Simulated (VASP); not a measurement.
Here is a VASP 6.6.1 calculation.

File POSCAR:

```
CsH
1.0
    0.0000000000      3.1892011459      3.1892011459
    3.1892011459      0.0000000000      3.1892011459
    3.1892011459      3.1892011459      0.0000000000
Cs H
1 1
Direct
    0.0000000000      0.0000000000      0.0000000000
    0.5000000000      0.5000000000      0.5000000000
```

The input INCAR.step1:

```
  PREC = Accurate
  ENCUT = 500
  EDIFF = 1E-8
  ISMEAR = 0
  SIGMA = 0.01
  LREAL = False
  LASPH = True
  NELM = 60
  ALGO = Normal
  LWAVE = True
  LCHARG = False
  METAGGA = R2SCAN
  LMIXTAU = True
```

Contents of INCAR.step2:

```
  PREC = Accurate
  ENCUT = 500
  EDIFF = 1E-8
  ISMEAR = 0
  SIGMA = 0.01
  LREAL = False
  LASPH = True
  NELM = 1
  ALGO = Exact
  LWAVE = True
  LCHARG = False
  METAGGA = R2SCAN
  LMIXTAU = True
  NBANDS = 91
  LOPTICS = True
  ISTART = 1
```

The input INCAR.step3:

```
  PREC = Accurate
  ENCUT = 500
  EDIFF = 1E-8
  ISMEAR = 0
  SIGMA = 0.01
  LREAL = False
  LASPH = True
  ALGO = EVGW0
  LWAVE = False
  LCHARG = False
  METAGGA = R2SCAN
  LMIXTAU = True
  NELMGW = 1
  NBANDS = 91
  ENCUTGW = 150.0
  NOMEGA = 96
  PRECFOCK = Fast
  ISTART = 1
  NBANDSGW = 13
  OMEGAMAX = 20
```

File KPOINTS:

```
Automatic mesh
0
Gamma
  4 4 4
```

Potentials or basis: VASP PAW PBE potentials, release 64 (Cs_sv_GW, H_GW).

Launch:

```bash
$ cat potpaw_PBE.64/Cs_sv_GW/POTCAR potpaw_PBE.64/H_GW/POTCAR > POTCAR
$ cp INCAR.step1 INCAR
$ mpirun -np 1 vasp_std > vasp.out
$ cp INCAR.step2 INCAR
$ mpirun -np 1 vasp_std > vasp.out
$ cp INCAR.step3 INCAR
$ mpirun -np 1 vasp_std > vasp.out
```

Q: Predict the quasiparticle gap.

A: 4.49 eV.

Q: Estimate the least direct quasiparticle gap.

A: 4.49 eV.

Q: Predict the least direct gap of the starting levels on the mesh.

A: 2.68 eV.

Q: Predict the band gap of the starting levels on the mesh.

A: 2.68 eV.

Caveat: the k points lie up to 0.43 Å⁻¹ apart; bands, screening cutoff and mesh are small and nothing is extrapolated, so the quasiparticle values aren't converged; spin-orbit coupling is left out, which moves the levels of the heavy elements.

The VASP run behind this (2 atoms in its input) took 4.8 min (wall time) on one MPI rank of AMD EPYC 9R14 (Zen 4). The host was shared with other jobs.
